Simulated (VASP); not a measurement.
Runs of VASP 6.6.1 on GaP. The structure is that of space group F-43m (No. 216), or close to it. The cells are those of the table. 

```tsv
cell	k mesh	smearing	gap on the mesh (eV)	pressure (GPa)
a = 3.844, b = 3.844, c = 3.854 Å, angles 59.9, 59.9, 60.2°, 2 atoms	8 × 8 × 8	gaussian 0.01 eV	(a)	0.4
a = 3.835 Å, angles 60.0°, 2 atoms	8 × 8 × 8	gaussian 0.01 eV	1.88	(b)
a = 3.873 Å, angles 60.0°, 2 atoms	8 × 8 × 8	gaussian 0.01 eV	1.92	-1.3
a = 3.854 Å, angles 60.0°, 2 atoms	10 × 10 × 10	fermi-dirac 0.1 eV	1.86	0.0
```

Alike in all rows: task single point; level r2SCAN; potentials or basis VASP PAW PBE potentials, release 64 (Ga_d, P); no spin polarisation; cutoff (eV) 550.

Problem. Estimate the missing entries.

Solution. (a) 1.84; (b) 1.3.

Caveats: the PAW data sets were made with another functional, which shifts forces and pressure a little.

A k mesh can miss the band edges, and the runs leave out spin-orbit coupling on Ga.

Timing: 4 timed runs behind this (r2SCAN single point; inputs of 2 atoms) took 77 s to 3.2 min of wall time each, on one MPI rank of Intel Xeon 8481C. Launch command: `mpirun -np 1 vasp_std > vasp.out`. The hosts were shared with other jobs.
